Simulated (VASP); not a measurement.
Input of a VASP 6.6.1 run:

Contents of INCAR:

```
ALGO = Normal
EDIFF = 1E-6
ENCUT = 520
GGA = PE
ISIF = 2
ISMEAR = 0
LASPH = T
LCHARG = F
LREAL = F
LWAVE = F
NBANDS = 24
NELM = 100
PREC = Accurate
SIGMA = 0.1
```

File KPOINTS:

```
k-points
0
Gamma
  3 3 4
```

POSCAR

```
SbP5
1.0
    5.8332083400      0.0000000000      0.0000000000
   -2.9166041700      5.0517066100      0.0000000000
    0.0000000000      0.0000000000      4.7906157300
Sb P
1 5
Direct
    0.0000000000      0.0000000000      0.0000000000
    0.5000000000      0.0000000000      0.5000000000
    0.5000000000      0.5000000000      0.5000000000
    0.0000000000      0.5000000000      0.5000000000
    0.3333333300      0.6666666700      0.0000000000
    0.6666666700      0.3333333300      0.0000000000
```

Potentials or basis: VASP PAW PBE potentials, release 64 (Sb, P).

Run with:

```console
$ cat potpaw_PBE.64/Sb/POTCAR potpaw_PBE.64/P/POTCAR > POTCAR
$ mpirun -np 1 vasp_std > vasp.out
```

(1) Predict the pressure.

(2) Estimate the band gap on the k mesh.

Results:

(1) -13.0 GPa.

(2) zero (bands 15 and 16 overlap by 1.06 eV).

Caveat: the k points lie up to 0.41 Å⁻¹ apart, too coarse for converged energies and pressures of a metal; spin-orbit coupling is left out, which moves the levels of the heavy elements.

The PBE single point behind this (6 atoms in its input) took 18 s (wall time) on one MPI rank of Intel Xeon 6975P-C (Granite Rapids). The host was shared with other jobs, which can slow a run.
